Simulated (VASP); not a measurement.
The system is Rb2PbS2.

```
CELL_PARAMETERS angstrom
5.17438 0.00000 0.00000
-2.58719 4.48115 0.00000
0.00000 0.00000 8.48741
ATOMIC_POSITIONS crystal
Rb 0.00000 0.00000 0.31067
Rb 0.00000 0.00000 0.68933
Pb 0.00000 0.00000 0.00000
S 0.33333 0.66667 0.00000
S 0.66667 0.33333 0.00000
```

The cell was generated, and may not be a known phase.

- Program: VASP 6.6.1
- Task: relaxation of cell and atoms
- Functional: PBE
- Potentials or basis: VASP PAW PBE potentials, release 64 (Rb_sv, Pb_d, S)
- Cutoff: 500 eV
- k mesh: 3 × 3 × 2
- Occupations: gaussian, width 0.15 eV
- Spin: no spin polarisation

At the start: pressure 5.6 GPa; volume 39.36 Å³/atom.

Q: Where does the relaxation end?

A: Over 11 steps the energy falls by 496.0 meV/atom and the volume is 49.11 Å³/atom (+24.8 %); space group P6/mmm (No. 191, to 0.1 Å) before and after.

The path:
| step | energy change (eV) | largest force (eV/Å) | pressure (GPa) | volume (Å³) |
| --- | --- | --- | --- | --- |
| 1 | 0.0000 | 2.7031 | 5.63 | 196.80 |
| 2 | -2.2904 | 0.2707 | -0.13 | 235.56 |
| 3 | -2.3307 | 0.3427 | -0.33 | 239.86 |
| 4 | -2.3571 | 0.4219 | -0.63 | 248.40 |
| 5 | -2.4107 | 0.3543 | -0.07 | 241.53 |
| 6 | -2.4165 | 0.3271 | 0.22 | 238.62 |
| 7 | -2.4314 | 0.2859 | 0.16 | 240.01 |
| 8 | -2.4628 | 0.1754 | -0.01 | 244.22 |
| 9 | -2.4767 | 0.0020 | -0.24 | 252.77 |
| 10 | -2.4785 | 0.0382 | -0.19 | 250.73 |
| 11 | -2.4801 | 0.0286 | 0.14 | 245.55 |

Final structure:
```xyz
5
Lattice="5.0155 0.0000 0.0000 -2.5077 4.3435 0.0000 0.0000 0.0000 11.2717" Properties=species:S:1:pos:R:3 pbc="T T T"
Rb   -2.5077    4.3435    3.4783
Rb   -2.5077    4.3435    7.7934
Pb   -2.5077    4.3435    0.0000
S     0.0000    2.8957    0.0000
S     2.5077    1.4478    0.0000
```

Caveat: the k points lie up to 0.48 Å⁻¹ apart in the final cell, too coarse for converged energies and pressures of a metal; the volume moved by over 15 % at a fixed basis, so the end points are rough.

Timing: the PBE cell relaxation behind this (5 atoms in its input) needed 6.4 min (wall time) on one MPI rank of Intel Xeon 8481C. The command was `mpirun -np 1 vasp_std > vasp.out`. The host was shared with other jobs, which can slow a run.
